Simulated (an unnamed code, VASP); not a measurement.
## CaO: VASP beside the unnamed code

```xyz
2
Lattice="0.0000 2.4154 2.4154 2.4154 0.0000 2.4154 2.4154 2.4154 0.0000" Properties=species:S:1:pos:R:3 pbc="T T T"
Ca    0.0000    0.0000    0.0000
O     2.4154    2.4154    2.4154
```

Alike in both runs: task single point; functional PBE; k mesh 8 × 8 × 8; occupations gaussian, width 0.02 eV; no spin polarisation.

|  | VASP | unnamed code |
| --- | --- | --- |
| version | VASP 6.6.1 | unnamed code |
| potentials or method | VASP PAW PBE potentials, release 64 (Ca_sv, O) | scalar-relativistic, plane waves, PAW |
| plane-wave cutoff (eV) | 600 | 420 |
| valence electrons in the cell | 16 | 16 |

```tsv
	VASP	unnamed code	unnamed code less VASP
gap on the k mesh at the Fermi level (eV)	3.64	3.66	+0.017
least direct gap on the mesh (eV)	4.02	4.03	+0.017
pressure (GPa)	0.4	0.0	-0.44
```

Time and hardware:

|  | VASP | unnamed code |
| --- | --- | --- |
| wall time | not given | 0.76 s |
| run on | 1 core | 2 threads |
| processor | AMD EPYC 7R13 (Zen 3) | AMD EPYC 7R13 (Zen 3) |
| launch command | `mpirun -np 1 vasp_std > vasp.out` | `dft run input.yaml --threads 2 --pin off --max-ram 32768MiB --backend cpu --events-out ev --progress --plain --runs-dir out` |

Each time is that of a single run on a shared host, so it is rough. A run may also have computed things that aren't shown. The unnamed code was a development build.
